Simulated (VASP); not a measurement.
# In12Se12O (a cell with a defect) in VASP: further runs

Runs on In12Se12O (a cell with a defect). Level: PBEsol. Tasks: single point.

Everything below comes from runs of VASP 6.6.1. Logs are shortened: lines on timing, memory, paths and dates and some standing lists are left out, and cuts for length are marked.

## (1) The cell of the first run

The cell holds a defect, 25 atoms: a = 7.947 Å, b = 11.921 Å, c = 8.447 Å, α = 76.40°, β = 76.40°, γ = 60.00°.

## (2) Single point, PBEsol

The input, INCAR:

```
  PREC = Accurate
  ENCUT = 520
  EDIFF = 1E-6
  ISMEAR = -1
  SIGMA = 0.01
  LREAL = False
  LASPH = True
  NELM = 120
  ALGO = Normal
  ISIF = 2
  LWAVE = False
  LCHARG = False
  GGA = PS
  NBANDS = 135
  GGA_COMPAT = False
```

The input, KPOINTS:

```
regular mesh
0
Gamma
  1 1 1
```

The input, POSCAR:

```
In12Se12O
1.0
   -3.9736966600      6.8826445000      0.0000000000
  -11.9210899700      0.0000000000      0.0000000000
   -1.9868483300      1.1471074200      8.1298164600
In Se O
12 12 1
Direct
    0.4300872145      0.2955515739      0.3470180465
    0.5125729482      0.3133340577      0.0002550062
    0.4177308217      0.6263806808      0.3303336784
    0.5165454520      0.6442525007     -0.0087984901
    0.4557506647      0.9652612175      0.3568125638
    0.5255204763      0.9771365856      0.0123343872
    0.9340336733      0.3046918605      0.3429080697
    1.0197620278      0.3126562933     -0.0009910925
    0.8835287491      0.6207155044      0.3328024964
    1.0084932924      0.6408010337     -0.0055212085
    0.9430631227      0.9840812455      0.3602937354
    1.0119874705      0.9856775340      0.0192072864
    0.2194517870      0.1022351221      0.8489700353
    0.0920228951      0.0758352231      0.5133855868
    0.2122245503      0.4397484869      0.8276596798
    0.0707660622      0.3991133757      0.5109033116
    0.1915078861      0.7804754208      0.8604238913
    0.0879674069      0.7448087919      0.5210479210
    0.7155942086      0.1063084365      0.8450373781
    0.5865638246      0.0634213408      0.5237876906
    0.7127009943      0.4373083935      0.8365426756
    0.5718718598      0.3931805237      0.5006612833
    0.7035027664      0.7797573194      0.8373801137
    0.5233741758      0.7308435995      0.5099129724
    0.8745906150      0.7438632056      0.4727601869
```

Potentials or basis: VASP PAW PBE potentials, release 64 (In_d, Se, O).

Command:

```console
$ cat potpaw_PBE.64/In_d/POTCAR potpaw_PBE.64/Se/POTCAR potpaw_PBE.64/O/POTCAR > POTCAR
$ mpirun -np 1 vasp_gam > vasp.out
```

OUTCAR:

```text
PREC = Accurate
   ENCUT = 520
   EDIFF = 1E-6
   ISMEAR = -1
   LREAL = False
   LASPH = True
   NELM = 120
   ISIF = 2
   GGA = PS

 ion  position               nearest neighbor table
   1  0.430  0.296  0.347-  20 2.63  16 2.65  22 2.65   2 2.83   5 3.82   3 3.87   7 3.90  11 3.91

   2  0.513  0.313  0.000-  19 2.64  21 2.64  15 2.66   1 2.83   8 3.92   6 3.93  12 3.94   4 3.94
                            10 3.96   8 4.02
   3  0.418  0.626  0.330-  18 2.62  22 2.62  24 2.66   4 2.77   9 3.67   1 3.87   7 3.98
   4  0.517  0.644  0.991-  17 2.61  21 2.63  23 2.65   3 2.77  10 3.90   2 3.94   8 3.98
   5  0.456  0.965  0.357-  24 2.63  14 2.66  20 2.67   6 2.81   9 3.82   1 3.82  11 3.96  11 4.00

   6  0.526  0.977  0.012-  19 2.64  13 2.65  23 2.65   5 2.81  10 3.93  12 3.93   2 3.93   8 4.01
                            12 4.02
   7  0.934  0.305  0.343-  14 2.58  22 2.64  16 2.68   8 2.81   9 3.57  11 3.76   1 3.90   3 3.98

   8  0.020  0.313  0.999-  15 2.64  13 2.64  21 2.65   7 2.81  10 3.86  12 3.89   2 3.92   4 3.98
                             6 4.01   2 4.02
   9  0.884  0.621  0.333-  25 2.06  16 2.59  24 2.70  10 2.79   7 3.57   3 3.67   5 3.82
  10  0.008  0.641  0.994-  23 2.62  17 2.63  15 2.64   9 2.79   8 3.86   4 3.90   6 3.93   2 3.96

  11  0.943  0.984  0.360-  20 2.63  18 2.63  14 2.64  12 2.80   7 3.76   1 3.91   5 3.96   5 4.00

  12  0.012  0.986  0.019-  13 2.64  17 2.64  19 2.65  11 2.80   8 3.89   6 3.93   2 3.94   6 4.02

  13  0.219  0.102  0.849-  12 2.64   8 2.64   6 2.65
  14  0.092  0.076  0.513-   7 2.58  11 2.64   5 2.66
  15  0.212  0.440  0.828-   8 2.64  10 2.64   2 2.66
  16  0.071  0.399  0.511-   9 2.59   1 2.65   7 2.68
  17  0.192  0.780  0.860-   4 2.61  10 2.63  12 2.64
  18  0.088  0.745  0.521-  25 1.84   3 2.62  11 2.63
  19  0.716  0.106  0.845-   6 2.64   2 2.64  12 2.65
  20  0.587  0.063  0.524-   1 2.63  11 2.63   5 2.67
  21  0.713  0.437  0.837-   4 2.63   2 2.64   8 2.65
  22  0.572  0.393  0.501-   3 2.62   7 2.64   1 2.65
  23  0.704  0.780  0.837-  10 2.62   4 2.65   6 2.65
  24  0.523  0.731  0.510-   5 2.63   3 2.66   9 2.70
  25  0.875  0.744  0.473-  18 1.84   9 2.06

  LATTYP: Found a triclinic cell.
 ALAT       =     7.9473933122
 B/A-ratio  =     3.5733837635
 C/A-ratio  =     1.2766236247
 COS(alpha) =     0.0253107468
 COS(beta)  =     0.5874871692
 COS(gamma) =     0.7695786913

  Lattice vectors:

 A1 = (  -3.9736966600,   6.8826445000,   0.0000000000)
 A2 = (  -3.9736966700,  22.9421483400,  16.2596329200)
 A3 = (  -1.9868483300,   5.7355370800,  -8.1298164600)

Analysis of symmetry for initial positions (statically):
=====================================================================
 Subroutine PRICEL returns:
 Original cell was already a primitive cell.

 Routine SETGRP: Setting up the symmetry group for a
 triclinic supercell.

 Subroutine GETGRP returns: Found  1 space group operations
 (whereof  1 operations were pure point group operations)
 out of a pool of  2 trial point group operations.

The static configuration has the point symmetry C_1 .

Analysis of symmetry for dynamics (positions and initial velocities):
=====================================================================
 Subroutine PRICEL returns:
 Original cell was already a primitive cell.

 Routine SETGRP: Setting up the symmetry group for a
 triclinic supercell.

 Subroutine GETGRP returns: Found  1 space group operations
 (whereof  1 operations were pure point group operations)
 out of a pool of  2 trial point group operations.

The dynamic configuration has the point symmetry C_1 .

 Subroutine INISYM returns: Found  1 space group operations
 (whereof  1 operations are pure point group operations),
 and found     1 'primitive' translations

----------------------------------------------------------------------------------------

                                     Primitive cell

  volume of cell :     667.0403

  direct lattice vectors                    reciprocal lattice vectors
    -3.973696660  6.882644500  0.000000000     0.000000000  0.145292990 -0.020500668
   -11.921089970  0.000000000  0.000000000    -0.083884947 -0.048430997 -0.013667112
    -1.986848330  1.147107420  8.129816460     0.000000000  0.000000000  0.123004007

  length of vectors
     7.947393312 11.921089970  8.447327234     0.146732172  0.097821448  0.123004007

  position of ions in fractional coordinates (direct lattice)
     0.430087214  0.295551574  0.347018046
     0.512572948  0.313334058  0.000255006
     0.417730822  0.626380681  0.330333678
     0.516545452  0.644252501  0.991201510
     0.455750665  0.965261218  0.356812564
     0.525520476  0.977136586  0.012334387
[... 17 lines left out ...]
     0.523374176  0.730843599  0.509912972
     0.874590615  0.743863206  0.472760187

  ion indices of the primitive-cell ions
   primitive index   ion index
                 1           1
                 2           2
[... 44 lines left out ...]
   NGXF,Y,Z  is equivalent  to a cutoff of  25.10, 25.10, 25.19 a.u.
 SYSTEM =  unknown system
   PREC   = accura    normal or accurate (medium, high low for compatibility)
   ISTART =      0    job   : 0-new  1-cont  2-samecut
   ICHARG =      2    charge: 1-file 2-atom 10-const
   ISPIN  =      1    spin polarized calculation?
   LNONCOLLINEAR =      F non collinear calculations
   LSORBIT =      F    spin-orbit coupling
   LASPH  =      T    aspherical Exc in radial PAW
   ENCUT  =  520.0 eV  38.22 Ry    6.18 a.u.  14.78 22.17 15.71*2*pi/ulx,y,z
   NELM   =    120;   NELMIN=  2; NELMDL= -5     # of ELM steps
   EDIFF  = 0.1E-05   stopping-criterion for ELM
   LREAL  =      F    real-space projection
   EDIFFG = 0.1E-04   stopping-criterion for IOM
   NSW    =      0    number of steps for IOM
   IBRION =     -1    ionic relax: 0-MD 1-quasi-New 2-CG
   NFREE  =      0    steps in history (QN), initial steepest desc. (CG)
   ISIF   =      2    stress and relaxation
   ISYM   =      2    0-nonsym 1-usesym 2-fastsym
   POTIM  = 0.5000    time-step for ionic-motion
   TEBEG  =    0.0;   TEEND  =   0.0 temperature during run
   PSTRESS=    0.0 pullay stress
   NELECT =     234.0000    total number of electrons
   NUPDOWN=      -1.0000    fix difference up-down
   EMIN   =  10.00;   EMAX   =-10.00  energy-range for DOS
   EFERMI =   0.00;   METHOD = LEGACY
   ISMEAR =    -1;   SIGMA  =   0.01  broadening in eV -4-tet -1-fermi 0-gaus
   EFERMI_NEDOS =   21; number of points for ismear=-14 and -15
   IALGO  =     38    algorithm
   IMIX   =      4    mixing-type and parameters
     AMIX     =   0.40;   BMIX     =  1.00
     AMIX_MAG =   1.60;   BMIX_MAG =  1.00
  volume/ion in A,a.u.               =      26.68       180.06
  Fermi-wavevector in a.u.,A,eV,Ry     =   1.154594  2.181867 18.137766  1.333088
  Thomas-Fermi vector in A             =   2.291230
   LORBIT       =      0    0 simple, 1 ext, 2 COOP (PROOUT), +10 PAW based schemes
   GGA     = PS    functional components
   LHFCALC =     F    Hartree Fock is set to
   AEXX    =    0.0000 exact exchange contribution
   IVDW    =     0    specifies the selected vdW correction
   LEPSILON=     F    determine dielectric tensor
   LRPA    =     F    only Hartree local field effects (RPA)
 non-spin polarized calculation
  energy-cutoff  :      520.00
  volume of cell :      667.04
 maximum number of plane-waves:      8996
 NGX is ok and might be reduce to    60

 number of electron     234.0000001 magnetization

 Free energy of the ion-electron system (eV)
  ---------------------------------------------------
  ext. energy  EPLUGINS =         0.00000000
  ---------------------------------------------------
  free energy    TOTEN  =       -97.49009015 eV

  energy without entropy =      -97.49009015  energy(sigma->0) =      -97.49009015

 E-fermi :   3.8185     XC(G=0):  -9.4420

 val. band max:        3.5623378113   @ k =   0.0000   0.0000   0.0000
 cond. band min:       5.7402602459   @ k =   0.0000   0.0000   0.0000
 fundamental gap:      2.1779224347
 Fermi energy:         3.8184797263

 k-point     1 :       0.0000    0.0000    0.0000
  band No.  band energies     occupation
      1     -14.6675      2.00000
      2     -10.3806      2.00000
      3     -10.3588      2.00000
      4     -10.3488      2.00000
      5     -10.3417      2.00000
      6     -10.3170      2.00000
[... 121 lines left out ...]
    128       6.9802      0.00000
    129       7.0892      0.00000
 [bands above 129 left out]

------------------------ aborting loop because EDIFF is reached ----------------------------------------

  FORCE on cell =-STRESS in cart. coord.  units (eV):
  Direction    XX          YY          ZZ          XY          YZ          ZX
  --------------------------------------------------------------------------------------
  -------------------------------------------------------------------------------------
  Total       14.3920304      9.3620114      1.2739384     -5.0482240      5.8006711      3.0988939
  in kB       34.5685056     22.4868024      3.0598982    -12.1254302     13.9327479      7.4432953
  external PRESSURE =      20.0384021 kB  Pullay stress =       0.0000000 kB

 VOLUME and BASIS-vectors are now :
 -----------------------------------------------------------------------------
  energy-cutoff  :      520.00
  volume of cell :      667.04
      direct lattice vectors                 reciprocal lattice vectors
    -3.973696660  6.882644500  0.000000000     0.000000000  0.145292990 -0.020500668
   -11.921089970  0.000000000  0.000000000    -0.083884947 -0.048430997 -0.013667112
    -1.986848330  1.147107420  8.129816460     0.000000000  0.000000000  0.123004007

 POSITION                                       TOTAL-FORCE (eV/Angst)
 -----------------------------------------------------------------------------------
     -5.92181      3.35820      2.82119         0.002764     -0.005179     -0.028941
     -5.77260      3.52815      0.00207        -0.004301      0.002704      0.021263
     -9.78340      3.25402      2.68555        -0.009619      0.000905     -0.036723
    -11.70215      4.69221      8.05829        -0.002278      0.000406      0.036075
    -14.02691      3.54607      2.90082         0.000146      0.000165     -0.020904
    -13.76130      3.63112      0.10028        -0.001634      0.001555      0.019279
[... 17 lines left out ...]
    -11.80530      4.18712      4.14550         0.012434      0.007218      0.002161
    -13.28232      6.56180      3.84345         0.022170     -0.101820      0.004254
 -----------------------------------------------------------------------------------
    total drift:                                0.000973      0.000602      0.000348

  FREE ENERGIE OF THE ION-ELECTRON SYSTEM (eV)
  ---------------------------------------------------
  free  energy   TOTEN  =       -97.4900901476 eV

  energy  without entropy=      -97.4900901476  energy(sigma->0) =      -97.49009015
```

Run time: 3.7 min. Hardware: 1 thread of Intel Xeon 8481C, shared host; peak memory 0.72 GiB.

Results:

```yaml
Free_energy: -97.4901 eV
Pressure: 2.0 GPa
Largest_force: 0.116 eV/Å
```

Forces on the atoms (eV/Å):
```
In   0.003 -0.005 -0.029
In  -0.004  0.003  0.021
In  -0.010  0.001 -0.037
In  -0.002  0.000  0.036
In   0.000  0.000 -0.021
In  -0.002  0.002  0.019
In   0.005  0.001 -0.026
In  -0.004 -0.003  0.022
In   0.033 -0.016 -0.034
In  -0.003  0.000  0.012
In  -0.009  0.007 -0.026
In   0.008  0.003  0.019
Se   0.004  0.003 -0.014
Se  -0.002  0.004  0.016
Se  -0.001  0.002 -0.024
Se  -0.008  0.012  0.030
Se   0.002 -0.013 -0.004
Se  -0.053  0.091  0.049
Se   0.003 -0.006 -0.017
Se   0.007  0.013  0.022
Se   0.010 -0.010 -0.024
Se   0.000  0.004  0.026
Se  -0.013  0.003 -0.023
Se   0.012  0.007  0.002
O    0.022 -0.102  0.004
```

Stress tensor (GPa, compression positive):
```
 3.46 -1.21  0.74
-1.21  2.25  1.39
 0.74  1.39  0.31
```

Levels at points of the mesh, in eV from the Fermi level:
| k point | band 113 | band 114 | band 115 | band 116 | band 117 | band 118 | band 119 | band 120 | band 121 | band 122 |
| --- | --- | --- | --- | --- | --- | --- | --- | --- | --- | --- |
| (0.00, 0.00, 0.00) | -0.57 | -0.46 | -0.43 | -0.33 | -0.26 | 1.92 | 1.95 | 2.16 | 2.24 | 2.32 |

Caveat: the k points lie up to 0.83 Å⁻¹ apart, too coarse for converged energies, forces and pressures; the PAW data sets were made with another functional, which shifts forces and pressure a little; spin-orbit coupling is left out, which moves the levels of the heavy elements.

## (3) Single point, PBEsol

The input, INCAR:

```
SYSTEM = In12Se12O
PREC = Accurate ; ENCUT = 520
EDIFF = 1E-6 ; ISMEAR = -1
SIGMA = 0.01 ; LREAL = .FALSE.
LASPH = .TRUE. ; NELM = 120
ALGO = Normal ; ISIF = 2
LWAVE = .FALSE. ; LCHARG = .TRUE.
GGA = PS ; LELF = .TRUE.
LVHAR = .TRUE. ; NELECT = 236.0
NBANDS = 135 ; GGA_COMPAT = .FALSE.
```

The input, KPOINTS:

```
regular mesh
0
G
  1 1 1
  0 0 0
```

The input, POSCAR:

```
In12Se12O
1.0
   -3.9736966600      6.8826445000      0.0000000000
  -11.9210899700      0.0000000000      0.0000000000
   -1.9868483300      1.1471074200      8.1298164600
In Se O
12 12 1
Direct
    0.5189306085      0.3281232696      0.2946028378
    0.4651753266      0.2964090836     -0.0213680101
    0.4388530774      0.6397755716      0.3402508548
    0.5245945813      0.6020540655     -0.0065251166
    0.3728639803      1.0760354565      0.2780862288
    0.5083335862      0.9986236543     -0.0284963383
    0.9573489115      0.3411090928      0.2982430184
    0.9983281806      0.3061810677     -0.0377383673
    0.8805432774      0.6410110625      0.5699864225
    1.0886177775      0.5357992976      0.0734437245
    0.9204470165      0.9814292484      0.3348556531
    1.0150457496      0.9762831967     -0.0132882459
    0.2182416206      0.0962168075      0.7988288582
    0.0552630582      0.0921432190      0.4754820750
    0.1890171334      0.4303956201      0.7675761231
    0.1225474533      0.4087321888      0.4755120880
    0.1796557452      0.7439546581      0.9016421264
    0.0896896199      0.7635292237      0.5427636678
    0.7322120335      0.1019357073      0.7910783757
    0.5572062312      0.0905141760      0.4851451468
    0.6894364133      0.4186056811      0.8024839223
    0.6140580337      0.4123454122      0.5149481567
    0.7294451224      0.7391523864      0.9756327266
    0.6623275384      0.7542468542      0.3197529751
    0.6752413307      0.7088464269      0.7855253598
```

Potentials or basis: VASP PAW PBE potentials, release 64 (In_d, Se, O).

Command:

```console
$ cat potpaw_PBE.64/In_d/POTCAR potpaw_PBE.64/Se/POTCAR potpaw_PBE.64/O/POTCAR > POTCAR
$ mpirun -np 1 vasp_gam > vasp.out
```

It took 4.6 min on 1 thread of Intel Xeon 8481C, shared host; peak memory 0.72 GiB.

It converged, with:

* Free energy: -87.3926 eV
* Largest force: 0.084 eV/Å

Forces on the atoms (eV/Å):
```
In   0.002  0.012 -0.021
In  -0.007 -0.009  0.026
In   0.000 -0.009 -0.003
In   0.007 -0.011  0.018
In   0.011  0.017 -0.013
In  -0.008 -0.007  0.011
In   0.005  0.001 -0.008
In   0.005 -0.001  0.017
In   0.012  0.001 -0.030
In   0.009  0.011  0.004
In   0.015 -0.002 -0.028
In   0.003  0.010  0.026
Se  -0.010  0.001 -0.021
Se   0.004  0.011  0.024
Se  -0.010 -0.002 -0.011
Se   0.008 -0.008  0.002
Se  -0.004 -0.007 -0.009
Se  -0.015 -0.001  0.014
Se   0.004  0.001 -0.029
Se   0.000 -0.003  0.022
Se   0.001  0.004 -0.015
Se  -0.002 -0.006  0.009
Se  -0.049  0.032  0.060
Se  -0.010 -0.009 -0.005
O    0.028 -0.026 -0.036
```

Levels at points of the mesh, in eV from the Fermi level:
```csv
k point,band 114,band 115,band 116,band 117,band 118,band 119,band 120,band 121,band 122,band 123
"(0.00, 0.00, 0.00)",-1.07,-0.98,-0.70,-0.67,-0.26,0.97,1.15,1.37,1.52,1.81
```

Caveat: the k points lie up to 0.83 Å⁻¹ apart, too coarse for converged energies, forces and pressures; the cell carries a net charge on a neutralising background, which shifts energy and pressure; the cell is charged against a uniform background, so pressure and absolute levels hang on convention; the PAW data sets were made with another functional, which shifts forces and pressure a little; spin-orbit coupling is left out, which moves the levels of the heavy elements.

## (4) Single point, PBEsol

INCAR is that of step 3.

KPOINTS is that of step 3.

The input, POSCAR:

```
In12Se12O
1.0
   -3.9736966600      6.8826445000      0.0000000000
  -11.9210899700      0.0000000000      0.0000000000
   -1.9868483300      1.1471074200      8.1298164600
In Se O
12 12 1
Direct
    0.5320153393      0.3081034056      0.3282696495
    0.4589673927      0.2759305635      0.0245422515
    0.4100578516      0.6465258607      0.3961935692
    0.5230892999      0.6023925516      0.0617686761
    0.3963886890      1.0649583529      0.2831274250
    0.5286750738      0.9523539612     -0.0111415799
    0.9412565502      0.3252633992      0.3049285322
    1.0148943575      0.3042089195     -0.0372711981
    0.8742330807      0.5791310264      0.6108412194
    1.1291196117      0.5562315240     -0.0027162975
    0.9153164141      0.9721436016      0.3718139290
    0.9837162851      0.9806101730      0.0203804109
    0.2065723723      0.0844830711      0.8350253703
    0.0708043184      0.0878365000      0.4833148472
    0.2014480682      0.4236143302      0.7440406594
    0.0945226185      0.4787120117      0.3296878857
    0.2086561205      0.7534590650      0.9048891861
    0.0579801370      0.7465938096      0.5650423995
    0.7073624269      0.0954449032      0.8193695433
    0.5493635506      0.0865089185      0.5196261220
    0.6673038445      0.4363252014      0.8437151114
    0.6164738359      0.4070829828      0.5384105559
    0.7615696533      0.7070156051      0.9052289232
    0.5738779548      0.7833886815      0.4537936395
    0.4460661584      0.8559257898      0.6273206812
```

Command:

```console
$ cat potpaw_PBE.64/In_d/POTCAR potpaw_PBE.64/Se/POTCAR potpaw_PBE.64/O/POTCAR > POTCAR
$ mpirun -np 1 vasp_gam > vasp.out
```

It took 5.4 min on 1 thread of Intel Xeon 8481C, shared host; peak memory 0.7 GiB.

It converged, with:

| Item | Value |
| --- | --- |
| Free energy | -86.1358 eV |
| Largest force | 0.264 eV/Å |

Forces on the atoms (eV/Å):
```
In  -0.001  0.002 -0.016
In   0.001 -0.004  0.009
In  -0.001 -0.004 -0.012
In   0.001  0.000  0.019
In   0.001  0.000 -0.018
In  -0.003  0.001  0.018
In   0.001 -0.001 -0.016
In  -0.002  0.003  0.021
In   0.006 -0.007 -0.001
In   0.003  0.003  0.005
In   0.001  0.002 -0.018
In  -0.004 -0.004  0.016
Se   0.007 -0.001 -0.020
Se   0.002  0.003  0.021
Se  -0.003  0.016 -0.015
Se  -0.009  0.002  0.005
Se  -0.004  0.000 -0.014
Se   0.005 -0.002  0.015
Se  -0.004  0.002 -0.022
Se   0.005 -0.006  0.025
Se   0.010 -0.009 -0.015
Se   0.001  0.004  0.020
Se  -0.002  0.000 -0.011
Se   0.096  0.104 -0.214
O   -0.108 -0.104  0.217
```

Levels at points of the mesh, in eV from the Fermi level:
```tsv
k point	band 114	band 115	band 116	band 117	band 118	band 119	band 120	band 121	band 122	band 123
(0.00, 0.00, 0.00)	-0.87	-0.68	-0.51	-0.44	-0.27	0.93	1.17	1.32	1.57	1.75
```

Caveat: the k points lie up to 0.83 Å⁻¹ apart, too coarse for converged energies, forces and pressures; the cell carries a net charge on a neutralising background, which shifts energy and pressure; the cell is charged against a uniform background, so pressure and absolute levels hang on convention; the PAW data sets were made with another functional, which shifts forces and pressure a little; spin-orbit coupling is left out, which moves the levels of the heavy elements.
